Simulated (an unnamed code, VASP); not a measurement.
## Two plane-wave programs on PtPb

The input INCAR:

```
ALGO     = Normal         # electronic algorithm
EDIFF    = 1E-6           # SCF threshold, eV
ENCUT    = 520            # plane-wave cutoff, eV
GGA      = PS             # functional
ISIF     = 2              # what is computed and relaxed
ISMEAR   = 0              # smearing method
LASPH    = T              # aspherical terms in the spheres
LCHARG   = T              # write CHGCAR
LELF     = T              # ELF
LREAL    = F              # projectors in reciprocal space
LVHAR    = T            
LWAVE    = F              # write WAVECAR
NBANDS   = 32             # bands
NELM     = 100            # most SCF steps
PREC     = Accurate       # precision mode
SIGMA    = 0.15           # smearing width, eV
```

File KPOINTS:

```
k-points
0
Gamma
  12 12 8
```

The input POSCAR:

```
PtPb
1.0
    3.7431329980      0.0000000000      0.0000000000
   -1.8715664990      3.2416482660      0.0000000000
    0.0000000000      0.0000000000      7.2661394840
Pt Pb
2 2
Direct
    0.3333333333      0.6666666667      0.2654827746
    0.6666666667      0.3333333333      0.7500000000
    0.0000000000      0.0000000000      0.0000000000
    0.0000000000      0.0000000000      0.5000000000
```

Input for the unnamed code:

```yaml
crystal:
  lattice:
    - [3.743132998, 0.0, 0.0]
    - [-1.871566499, 3.241648266, 0.0]
    - [0.0, 0.0, 7.266139484]
  atoms:
    - { symbol: Pt, position: [0.3333333333, 0.6666666667, 0.2654827746] }
    - { symbol: Pt, position: [0.6666666667, 0.3333333333, 0.75] }
    - { symbol: Pb, position: [0.0, 0.0, 0.0] }
    - { symbol: Pb, position: [0.0, 0.0, 0.5] }
basis:
  ecutwfc: 420
kpoints:
  mp_grid: { grid: [12, 12, 8] }
hamiltonian:
  xc: pbesol
scf:
  occupations: { method: gaussian, width: 0.15 }
output:
  forces: true
  stress: true
  eigenvalues: true
```

Alike in both runs: task single point; functional PBEsol; k mesh 12 × 12 × 8; occupations gaussian, width 0.15 eV; no spin polarisation.

|  | VASP | unnamed code |
| --- | --- | --- |
| version | VASP 6.6.1 | unnamed code |
| potentials or method | VASP PAW PBE potentials, release 64 (Pt, Pb_d) | scalar-relativistic, plane waves, PAW |
| plane-wave cutoff (eV) | 520 | 420 |
| valence electrons in the cell | 48 | 64 |

The unnamed code gave:

* gap on the k mesh at the Fermi level (eV): none
* pressure (GPa): 0.3
* traceless stress, the component that is largest in VASP (GPa): 0.11
* rms of the force components (eV/Å): 0.179

**Question.** Which values does VASP return?

**Answer.** gap on the k mesh at the Fermi level (eV): none; pressure (GPa): 0.3; traceless stress, the component that is largest in VASP (GPa): 0.10; rms of the force components (eV/Å): 0.180.

VASP's potentials were made for PBE, not for PBEsol. Atom by atom the forces differ by 0.002 eV/Å (rms over components). A gap of «none» marks a metal or a gap that the smearing closes. VASP's potentials hold 48 valence electrons a cell and the unnamed code's 64, so a difference there can come from the potentials and not from the codes.

Neither program's run includes spin-orbit coupling.

How long it took:

- unnamed code: 32 s of wall time on 1 thread of an Arm Neoverse V2, started by `dft run input.yaml --threads 1 --pin off --max-ram 2560MiB --backend cpu --events-out ev --progress --plain --runs-dir out`.

Each time is that of a single run on a host shared with other jobs, which can slow it. A time includes anything else that the run computed. The unnamed code was a development build. These times show the scale of the cost.
